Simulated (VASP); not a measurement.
A run of VASP 6.6.1 is set up as follows.

INCAR

```
PREC = Accurate
ENCUT = 600
EDIFF = 1E-6
ISMEAR = 0
SIGMA = 0.02
LREAL = F
LASPH = T
NELM = 60
ALGO = Normal
ISIF = 3
LWAVE = F
LCHARG = F
GGA = PE
IVDW = 12
IBRION = 2
NSW = 100
EDIFFG = -0.005
```

File KPOINTS:

```
Automatic mesh
0
Gamma
  6 6 4
```

The input POSCAR:

```
SiO2
1.0
    4.9135120323      0.0000000000      0.0000000000
   -2.4567560161      4.2552262418      0.0000000000
    0.0000000000      0.0000000000      5.4192203622
Si O
3 6
Direct
    0.4660032146      0.0000000000      0.6666666667
    0.0000000000      0.4660032146      0.3333333333
    0.5339967854      0.5339967854      0.0000000000
    0.2741059497      0.4100049861      0.2203543346
    0.5899950139     -0.1358990364      0.8870210013
    1.1358990364      0.7258940503      0.5536876680
    0.4100049861      0.2741059497      0.7796456654
   -0.1358990364      0.5899950139      0.1129789987
    0.7258940503      1.1358990364      0.4463123320
```

Potentials or basis: VASP PAW PBE potentials, release 64 (Si, O).

Run with:

```bash
$ cat potpaw_PBE.64/Si/POTCAR potpaw_PBE.64/O/POTCAR > POTCAR
$ mpirun -np 1 vasp_std > vasp.out
```

(1) Predict the band gap on the k mesh.

(2) What does it give for the dispersion energy per atom?

Results:

(1) 5.84 eV, indirect (least direct gap 6.12 eV).

(2) -0.143 eV.

Timing: the PBE+D3(BJ) cell relaxation behind this (9 atoms in its input) took 4.7 min on one MPI rank of Intel Xeon Platinum 8259CL (Skylake/Cascade Lake). The host was shared with other jobs, which can slow a run.
